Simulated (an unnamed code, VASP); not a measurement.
CdTe in VASP and in the unnamed code

File INCAR:

```
PREC = Accurate ; ENCUT = 400
EDIFF = 1E-6 ; ISMEAR = 0
SIGMA = 0.05 ; LREAL = False
LASPH = True ; NELM = 120
ALGO = Normal ; ISIF = 2
LWAVE = False ; LCHARG = False
LDIPOL = True ; IDIPOL = 3
DIPOL = 0.5 0.5 0.390 ; GGA = PE
IVDW = 12 ; NBANDS = 26
GGA_COMPAT = False ; NELMDL = -8
```

Contents of KPOINTS:

```
regular mesh
0
Gamma
  6 6 1
```

Contents of POSCAR:

```
CdTe
1.0
    4.6795476115      0.0000000000      0.0000000000
   -2.3397738057      4.0526071098      0.0000000000
    0.0000000000      0.0000000000     18.5598975116
Cd Te
2 2
Direct
    0.3333333333      0.6666666667      0.2710116666
    0.8888888889      1.2222222222      0.5366353723
    0.6666666667      0.3333333333      0.2424582354
    1.2222222222      0.8888888889      0.5080819412
```

Input for the unnamed code:

```yaml
crystal:
  lattice:
    - [4.6795460501, 0.0, 0.0]
    - [-2.339773025, 4.0526057576, 0.0]
    - [0.0, 0.0, 18.5599064158]
  atoms:
    - { symbol: Cd, position: [0.3333333333, 0.6666666667, 0.2710117764] }
    - { symbol: Te, position: [0.6666666667, 0.3333333333, 0.2424581191] }
    - { symbol: Cd, position: [0.8888888889, 1.2222222222, 0.5366355946] }
    - { symbol: Te, position: [1.2222222222, 0.8888888889, 0.5080819373] }
basis:
  ecutwfc: 420
kpoints:
  mp_grid: { grid: [6, 6, 1] }
hamiltonian:
  xc: pbe
  pseudopotentials: { kind: paw, paw: { folder: soft_1 } }
  dispersion: d3bj
scf:
  occupations: { method: gaussian, width: 0.05 }
output:
  forces: true
  eigenvalues: true
efield:
  axis: 3
  dipole_correction: true
  ramp_width: 0.04
```

Alike in both runs: task single point; functional PBE; dispersion D3(BJ); k mesh 6 × 6 × 1; occupations gaussian, width 0.05 eV; no spin polarisation.

```csv
,VASP,unnamed code
version,VASP 6.6.1,unnamed code
potentials or method,"VASP PAW PBE potentials, release 64 (Cd, Te)","scalar-relativistic, plane waves, PAW"
plane-wave cutoff (eV),400,420
valence electrons in the cell,36,72
```

The unnamed code gave:

```
gap on the k mesh at the Fermi level (eV) : 0.52
least direct gap on the mesh (eV)         : 0.52
rms of the force components (eV/Å)        : 0.043
```

Problem. What did VASP give for the same quantities?

Solution. gap on the k mesh at the Fermi level (eV): 0.50; least direct gap on the mesh (eV): 0.50; rms of the force components (eV/Å): 0.045.

VASP's potentials hold 36 valence electrons a cell and the unnamed code's 72, so a difference there can come from the potentials and not from the codes.

Spin-orbit coupling is off throughout.

How long it took:

|  | VASP | unnamed code |
| --- | --- | --- |
| wall time | not given | 26 s |
| run on | 1 core | 1 thread |
| processor | AMD EPYC 7R13 | Arm Neoverse V2 |
| launch command | `mpirun -np 1 vasp_std > vasp.out` | `dft run input.yaml --threads 1 --pin off --max-ram 3072MiB --backend cpu --events-out ev --progress --plain --runs-dir out` |

Each time is that of a single run on a shared host, so it is rough. A run may also have computed things that aren't shown. The unnamed code was a development build. These times show the scale of the cost.
